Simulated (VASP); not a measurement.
# PtSe2 (P-3m1) in VASP: further runs

PtSe2 is run at these levels: PBE+D3(BJ); tasks: single point, relaxation of cell and atoms.

Everything below comes from runs of VASP 6.6.1. Logs are shortened: lines on timing, memory, paths and dates and some standing lists are left out, and cuts for length are marked.

**1. The cell of the first run**

It takes space group P-3m1 (No. 164, trigonal). Conventional cell: a = 3.772 Å, b = 3.772 Å, c = 4.820 Å, α = 90.00°, β = 90.00°, γ = 120.00°. Within 3.3 Å of Pt (site symmetry -3m) lie 6 Se at 2.53 Å. Se (site symmetry 3m) has 3 Pt at 2.53 Å and 6 Se at 3.14 to 3.36 Å within 3.4 Å.

**2. Single point, PBE+D3(BJ)**

INCAR reads:

```
SYSTEM = PtSe2
  PREC = Accurate
  ENCUT = 500
  EDIFF = 1E-6
  ISMEAR = 1
  SIGMA = 0.2
  LREAL = .False.
  LASPH = .True.
  NELM = 120
  ALGO = Normal
  ISIF = 2
  LWAVE = .False.
  LCHARG = .False.
  GGA = PE
  IVDW = 12
  NBANDS = 18
  GGA_COMPAT = .False.
```

KPOINTS reads:

```
Automatic mesh
0
Gamma
  15 15 10
  0 0 0
```

POSCAR reads:

```
PtSe2
1.0
    3.7717382292      0.0000000000      0.0000000000
   -1.8858691146      3.2664211229      0.0000000000
    0.0000000000      0.0000000000      4.8201984044
Pt Se
1 2
Direct
    0.0000000000      0.0000000000      0.0000000000
    0.3333333333      0.6666666667      0.2655624725
    0.6666666667      0.3333333333      0.7344375275
```

Potentials or basis: VASP PAW PBE potentials, release 64 (Pt, Se).

The run is started by

```sh
> cat potpaw_PBE.64/Pt/POTCAR potpaw_PBE.64/Se/POTCAR > POTCAR
> mpirun -np 1 vasp_std > vasp.out
```

OUTCAR:

```text
SYSTEM = PtSe2
   PREC = Accurate
   ENCUT = 500
   EDIFF = 1E-6
   ISMEAR = 1
   LREAL = .False.
   LASPH = .True.
   NELM = 120
   ISIF = 2
   GGA = PE
   IVDW = 12
 IVDW          = 12

 ion  position               nearest neighbor table
   1  0.000  0.000  0.000-   2 2.53   3 2.53   2 2.53   3 2.53   3 2.53   2 2.53
   2  0.333  0.667  0.266-   1 2.53   1 2.53   1 2.53
   3  0.667  0.333  0.734-   1 2.53   1 2.53   1 2.53

  LATTYP: Found a hexagonal cell.
 ALAT       =     3.7717382292
 C/A-ratio  =     1.2779779803

  Lattice vectors:

 A1 = (   3.7717382292,   0.0000000000,   0.0000000000)
 A2 = (  -1.8858691146,   3.2664211229,   0.0000000000)
 A3 = (   0.0000000000,   0.0000000000,   4.8201984044)

Analysis of symmetry for initial positions (statically):
=====================================================================
 Subroutine PRICEL returns:
 Original cell was already a primitive cell.

 Routine SETGRP: Setting up the symmetry group for a
 hexagonal supercell.

 Subroutine GETGRP returns: Found 12 space group operations
 (whereof 12 operations were pure point group operations)
 out of a pool of 24 trial point group operations.

The static configuration has the point symmetry D_3d.

Analysis of symmetry for dynamics (positions and initial velocities):
=====================================================================
 Subroutine PRICEL returns:
 Original cell was already a primitive cell.

 Routine SETGRP: Setting up the symmetry group for a
 hexagonal supercell.

 Subroutine GETGRP returns: Found 12 space group operations
 (whereof 12 operations were pure point group operations)
 out of a pool of 24 trial point group operations.

The dynamic configuration has the point symmetry D_3d.

 Subroutine INISYM returns: Found 12 space group operations
 (whereof 12 operations are pure point group operations),
 and found     1 'primitive' translations

----------------------------------------------------------------------------------------

                                     Primitive cell

  volume of cell :      59.3853

  direct lattice vectors                    reciprocal lattice vectors
     3.771738229  0.000000000  0.000000000     0.265129746  0.153072730  0.000000000
    -1.885869115  3.266421123  0.000000000     0.000000000  0.306145461  0.000000000
     0.000000000  0.000000000  4.820198404     0.000000000  0.000000000  0.207460340

  length of vectors
     3.771738229  3.771738229  4.820198404     0.306145461  0.306145461  0.207460340

  position of ions in fractional coordinates (direct lattice)
     0.000000000  0.000000000  0.000000000
     0.333333333  0.666666667  0.265562473
     0.666666667  0.333333333  0.734437527

  ion indices of the primitive-cell ions
   primitive index   ion index
                 1           1
                 2           2
                 3           3

----------------------------------------------------------------------------------------

 KPOINTS: Automatic mesh

Automatic generation of k-mesh.
 Grid dimensions read from file:
 generate k-points for:   15   15   10

 Generating k-lattice:

  Cartesian coordinates                     Fractional coordinates (reciprocal lattice)
     0.017675316  0.010204849  0.000000000     0.066666667  0.000000000  0.000000000
     0.000000000  0.020409697  0.000000000     0.000000000  0.066666667  0.000000000
     0.000000000  0.000000000  0.020746034     0.000000000  0.000000000  0.100000000

  Length of vectors
     0.020409697  0.020409697  0.020746034

  Shift w.r.t. Gamma in fractional coordinates (k-lattice)
     0.000000000  0.000000000  0.000000000

 Subroutine IBZKPT returns following result:
 ===========================================

 Found    238 irreducible k-points:

 Following reciprocal coordinates:
            Coordinates               Weight
  0.000000  0.000000  0.000000      1.000000
  0.066667  0.000000  0.000000      6.000000
  0.133333 -0.000000  0.000000      6.000000
  0.200000  0.000000  0.000000      6.000000
  0.266667 -0.000000  0.000000      6.000000
  0.333333 -0.000000  0.000000      6.000000
[... 16 lines left out ...]
  0.333333  0.200000  0.000000     12.000000
  0.400000  0.200000  0.000000      6.000000
 [... further k-points ...]
   k-points           NKPTS =    238   k-points in BZ     NKDIM =    238   number of bands    NBANDS=     18
   number of dos      NEDOS =    301   number of ions     NIONS =      3
   total plane-waves  NPLWV =  28224
   dimension x,y,z NGX =    28 NGY =   28 NGZ =   36
   dimension x,y,z NGXF=    56 NGYF=   56 NGZF=   72
   ions per type =               1   2
   NGX,Y,Z   is equivalent  to a cutoff of  12.34, 12.34, 12.42 a.u.
   NGXF,Y,Z  is equivalent  to a cutoff of  24.68, 24.68, 24.83 a.u.
 SYSTEM =  PtSe2
   PREC   = accura    normal or accurate (medium, high low for compatibility)
   ISTART =      0    job   : 0-new  1-cont  2-samecut
   ICHARG =      2    charge: 1-file 2-atom 10-const
   ISPIN  =      1    spin polarized calculation?
   LNONCOLLINEAR =      F non collinear calculations
   LSORBIT =      F    spin-orbit coupling
   LASPH  =      T    aspherical Exc in radial PAW
   ENCUT  =  500.0 eV  36.75 Ry    6.06 a.u.   6.88  6.88  8.79*2*pi/ulx,y,z
   NELM   =    120;   NELMIN=  2; NELMDL= -5     # of ELM steps
   EDIFF  = 0.1E-05   stopping-criterion for ELM
   LREAL  =      F    real-space projection
   EDIFFG = 0.1E-04   stopping-criterion for IOM
   NSW    =      0    number of steps for IOM
   IBRION =     -1    ionic relax: 0-MD 1-quasi-New 2-CG
   NFREE  =      0    steps in history (QN), initial steepest desc. (CG)
   ISIF   =      2    stress and relaxation
   ISYM   =      2    0-nonsym 1-usesym 2-fastsym
   POTIM  = 0.5000    time-step for ionic-motion
   TEBEG  =    0.0;   TEEND  =   0.0 temperature during run
   PSTRESS=    0.0 pullay stress
   NELECT =      22.0000    total number of electrons
   NUPDOWN=      -1.0000    fix difference up-down
   EMIN   =  10.00;   EMAX   =-10.00  energy-range for DOS
   EFERMI =   0.00;   METHOD = LEGACY
   ISMEAR =     1;   SIGMA  =   0.20  broadening in eV -4-tet -1-fermi 0-gaus
   EFERMI_NEDOS =   21; number of points for ismear=-14 and -15
   IALGO  =     38    algorithm
   IMIX   =      4    mixing-type and parameters
     AMIX     =   0.40;   BMIX     =  1.00
     AMIX_MAG =   1.60;   BMIX_MAG =  1.00
  volume/ion in A,a.u.               =      19.80       133.58
  Fermi-wavevector in a.u.,A,eV,Ry     =   1.175771  2.221886 18.809212  1.382438
  Thomas-Fermi vector in A             =   2.312146
   LORBIT       =      0    0 simple, 1 ext, 2 COOP (PROOUT), +10 PAW based schemes
   GGA     = PE    functional components
   LHFCALC =     F    Hartree Fock is set to
   AEXX    =    0.0000 exact exchange contribution
   IVDW    =    12    specifies the selected vdW correction
   LEPSILON=     F    determine dielectric tensor
   LRPA    =     F    only Hartree local field effects (RPA)
 non-spin polarized calculation
 Methfessel and Paxton  Order N= 1 SIGMA  =   0.20
  energy-cutoff  :      500.00
  volume of cell :       59.39
 maximum number of plane-waves:      1522
   NGX = 13   NGY = 13   NGZ = 17

 number of electron      21.9999997 magnetization

 Free energy of the ion-electron system (eV)
  ---------------------------------------------------
  ext. energy  EPLUGINS =         0.00000000
  ---------------------------------------------------
  free energy    TOTEN  =       -14.19522408 eV

  energy without entropy =      -14.19612626  energy(sigma->0) =      -14.19552481

 E-fermi :   6.7064     XC(G=0): -10.8257

 val. band max:        6.6965003186   @ k =   0.0000   0.2000   0.3000
 cond. band min:       6.7119891857   @ k =  -0.0667   0.2667   0.4000
 fundamental gap:      0.0154888671
 Fermi energy:         6.7063852706

 k-point     1 :       0.0000    0.0000    0.0000
  band No.  band energies     occupation
      1      -8.9523      2.00000
      2      -5.8510      2.00000
      3      -0.3986      2.00000
      4       0.4884      2.00000
      5       0.4884      2.00000
      6       2.9265      2.00000
[... 10 lines left out ...]
     17      13.9889      0.00000
     18      18.4720      0.00000

 k-point     2 :       0.0667    0.0000    0.0000
  band No.  band energies     occupation
      1      -8.9043      2.00000
      2      -5.8797      2.00000
      3      -0.3381      2.00000
      4       0.5200      2.00000
      5       0.5363      2.00000
      6       2.8642      2.00000
[... 10 lines left out ...]
     17      14.1354      0.00000
     18      17.5955      0.00000

 k-point     3 :       0.1333   -0.0000    0.0000
  band No.  band energies     occupation
      1      -8.7631      2.00000
      2      -5.9615      2.00000
      3      -0.1616      2.00000
      4       0.6110      2.00000
      5       0.6751      2.00000
      6       2.6360      2.00000
[... 10 lines left out ...]
     17      14.5273      0.00000
     18      16.3929      0.00000

 k-point     4 :       0.2000    0.0000    0.0000
  band No.  band energies     occupation
      1      -8.5374      2.00000
      2      -6.0856      2.00000
      3       0.1140      2.00000
      4       0.7491      2.00000
      5       0.8868      2.00000
      6       2.1484      2.00000
[... 375 lines left out ...]
      4       0.8497      2.00000
      5       1.2332      2.00000
      6       1.6705      2.00000
[... 10 lines left out ...]
     17      15.3508      0.00000
     18      16.1279      0.00000

 k-point    23 :       0.3333    0.2000    0.0000
  band No.  band energies     occupation
      1      -7.2448      2.00000
      2      -6.7264      2.00000
      3      -0.1004      2.00000
      4       0.8678      2.00000
      5       1.2703      2.00000
      6       1.8476      2.00000
[... 10 lines left out ...]
     17      15.5450      0.00000
     18      16.5727      0.00000

 k-point    24 :       0.4000    0.2000    0.0000
  band No.  band energies     occupation
      1      -7.0771      2.00000
      2      -6.8454      2.00000
      3      -0.2427      2.00000
      4       0.8662      2.00000
      5       1.2870      2.00000
      6       1.8853      2.00000
[... 10 lines left out ...]
     17      15.6987      0.00000
     18      17.0861      0.00000

 [... further k-points ...]

------------------------ aborting loop because EDIFF is reached ----------------------------------------

 Edisp (eV)   -1.47066

 E8    (eV) :    -0.6319

  FORCE on cell =-STRESS in cart. coord.  units (eV):
  Direction    XX          YY          ZZ          XY          YZ          ZX
  --------------------------------------------------------------------------------------
  -------------------------------------------------------------------------------------
  Total      -0.00697    -0.00697    -0.01170     0.00000     0.00000     0.00000
  in kB      -0.18808    -0.18808    -0.31557     0.00000     0.00000     0.00000
  external pressure =       -0.23 kB  Pullay stress =        0.00 kB

 VOLUME and BASIS-vectors are now :
 -----------------------------------------------------------------------------
  energy-cutoff  :      500.00
  volume of cell :       59.39
      direct lattice vectors                 reciprocal lattice vectors
     3.771738229  0.000000000  0.000000000     0.265129746  0.153072730  0.000000000
    -1.885869115  3.266421123  0.000000000     0.000000000  0.306145461  0.000000000
     0.000000000  0.000000000  4.820198404     0.000000000  0.000000000  0.207460340

 POSITION                                       TOTAL-FORCE (eV/Angst)
 -----------------------------------------------------------------------------------
      0.00000      0.00000      0.00000         0.000000      0.000000      0.000000
     -0.00000      2.17761      1.28006         0.000000      0.000000      0.006065
      1.88587      1.08881      3.54013        -0.000000     -0.000000     -0.006065
 -----------------------------------------------------------------------------------
    total drift:                                0.000000     -0.000000      0.000000

  FREE ENERGIE OF THE ION-ELECTRON SYSTEM (eV)
  ---------------------------------------------------
  free  energy   TOTEN  =       -15.6658852064 eV

  energy  without entropy=      -15.6667873881  energy(sigma->0) =      -15.66618593
```

Wall time 4.1 min (1 thread of Intel Xeon 8259CL, shared host); peak memory 0.37 GiB.

What came out:

```yaml
Free_energy: -15.6659 eV
Pressure: 0.0 GPa
Largest_force: 0.006 eV/Å
Band_gap_on_the_k_mesh: zero (bands 11 and 12 overlap by 0.90 eV)
Dispersion_energy_per_atom: -0.490 eV
```

Forces on the atoms (eV/Å):
```
Pt   0.000  0.000  0.000
Se   0.000  0.000  0.006
Se   0.000  0.000 -0.006
```

Caveat: spin-orbit coupling is left out, which moves the levels of the heavy elements.

**3. Single point, PBE+D3(BJ)**

INCAR reads:

```
PREC = Accurate
ENCUT = 500
EDIFF = 1E-6
ISMEAR = 1
SIGMA = 0.2
LREAL = F
LASPH = T
NELM = 120
ALGO = Normal
ISIF = 2
LWAVE = F
LCHARG = F
GGA = PE
IVDW = 12
NBANDS = 18
GGA_COMPAT = F
```

KPOINTS reads:

```
regular mesh
0
Gamma
  15 15 10
```

POSCAR is that of step 2.

Potentials or basis: VASP PAW PBE potentials, release 64 (Pt, Se).

The run is started by

```sh
> cat potpaw_PBE.64/Pt/POTCAR potpaw_PBE.64/Se/POTCAR > POTCAR
> mpirun -np 1 vasp_std > vasp.out
```

It took 4 min on 1 thread of Intel Xeon 8259CL, shared host; peak memory 0.37 GiB.

The run converged. Its results:

```
Free energy                : -15.6659 eV
Pressure                   : 0.0 GPa
Largest force              : 0.006 eV/Å
Band gap on the k mesh     : zero (bands 11 and 12 overlap by 0.90 eV)
Dispersion energy per atom : -0.490 eV
```

Forces on the atoms (eV/Å):
```
Pt   0.000  0.000  0.000
Se   0.000  0.000  0.006
Se   0.000  0.000 -0.006
```

Levels at points of the mesh, in eV from the Fermi level:
```tsv
k point	band 7	band 8	band 9	band 10	band 11	band 12	band 13	band 14	band 15	band 16
(0.00, 0.00, 0.00)	-3.78	-2.46	-1.00	-1.00	0.80	1.08	1.08	3.37	4.12	7.28
(0.00, 0.00, 0.50)	-3.83	-2.89	-1.71	-1.71	-1.69	2.34	2.34	5.01	6.53	6.58
```

Caveat: spin-orbit coupling is left out, which moves the levels of the heavy elements.

**4. Relaxation of cell and atoms, PBE+D3(BJ)**

This run uses another cell than the first one, of 19.90 Å³/atom.

INCAR reads:

```
ALGO     = Normal         # electronic algorithm
EDIFF    = 1E-7           # SCF threshold, eV
EDIFFG   = -0.002         # ionic threshold
ENCUT    = 500            # plane-wave cutoff, eV
GGA      = PE             # functional
GGA_COMPAT= F            
IBRION   = 2              # ionic algorithm
ISIF     = 3              # what is computed and relaxed
ISMEAR   = 1              # smearing method
IVDW     = 12             # dispersion correction
LASPH    = T              # aspherical terms in the spheres
LCHARG   = F              # write CHGCAR
LREAL    = F              # projectors in reciprocal space
LWAVE    = F              # write WAVECAR
NELM     = 120            # most SCF steps
NELMIN   = 4            
NSW      = 100            # ionic steps
PREC     = Accurate       # precision mode
SIGMA    = 0.2            # smearing width, eV
```

KPOINTS reads:

```
k-points
0
Gamma
  15 15 10
```

POSCAR reads:

```
PtSe2
1.0
    3.7644458747      0.0000000000      0.0000000000
   -1.8822229373      3.2601057586      0.0000000000
    0.0000000000      0.0000000000      4.8652984111
Pt Se
1 2
Direct
    0.0000000000      0.0000000000      0.0000000000
    0.3333333333      0.6666666667      0.2644373554
    0.6666666667      0.3333333333      0.7355626446
```

The run is started by

```sh
> cat potpaw_PBE.64/Pt/POTCAR potpaw_PBE.64/Se/POTCAR > POTCAR
> mpirun -np 1 vasp_std > vasp.out
```

It took 28 min on 1 thread of Intel Xeon 8259CL, shared host; peak memory 0.37 GiB.

The run converged. Its results:

```yaml
Free_energy: -15.6660 eV
Relaxed_volume: 19.78 Å³/atom
Relaxed_cell: a = 3.772 Å, b = 3.772 Å, c = 4.816 Å, α = 90.00°, β = 90.00°, γ = 120.00°
Space_group_after_relaxing_to_0.1_Å: P-3m1 (No. 164)
Energy_gained_by_relaxing: 0.3 meV/atom
Ionic_steps: 15
Pressure_after_relaxing: 0.0 GPa
Band_gap_on_the_k_mesh: zero (bands 11 and 12 overlap by 0.90 eV)
Dispersion_energy_per_atom: -0.491 eV
```

The path:
```csv
step,energy change (eV),largest force (eV/Å),pressure (GPa),volume (Å³)
1,0.0000,0.0018,-0.10,59.71
2,-0.0004,0.0231,0.04,59.60
3,-0.0005,0.0456,0.19,59.49
4,-0.0007,0.0281,-0.02,59.53
5,-0.0007,0.0157,-0.17,59.56
6,-0.0007,0.0191,-0.13,59.55
7,-0.0008,0.0171,-0.11,59.50
8,-0.0009,0.0109,-0.02,59.35
9,-0.0009,0.0088,0.01,59.33
10,-0.0009,0.0073,0.03,59.32
11,-0.0009,0.0045,0.07,59.30
12,-0.0009,0.0065,0.04,59.32
13,-0.0009,0.0046,-0.05,59.35
14,-0.0009,0.0021,0.01,59.33
15,-0.0009,0.0009,-0.01,59.33
```

Final structure:
```
Pt Se
1.0
     3.77159    0.00000    0.00000
    -1.88580    3.26629    0.00000
     0.00000    0.00000    4.81640
Pt Se
1 2
Direct
  0.00000 0.00000 0.00000
  0.33333 0.66667 0.26582
  0.66667 0.33333 0.73418
```

Levels at points of the mesh, in eV from the Fermi level:
| k point | band 7 | band 8 | band 9 | band 10 | band 11 | band 12 | band 13 | band 14 | band 15 |
| --- | --- | --- | --- | --- | --- | --- | --- | --- | --- |
| (0.00, 0.00, 0.00) | -3.78 | -2.46 | -1.00 | -1.00 | 0.80 | 1.07 | 1.07 | 3.36 | 4.12 |
| (0.00, 0.00, 0.50) | -3.83 | -2.89 | -1.71 | -1.71 | -1.69 | 2.34 | 2.34 | 5.01 | 6.54 |

Caveat: spin-orbit coupling is left out, which moves the levels of the heavy elements.
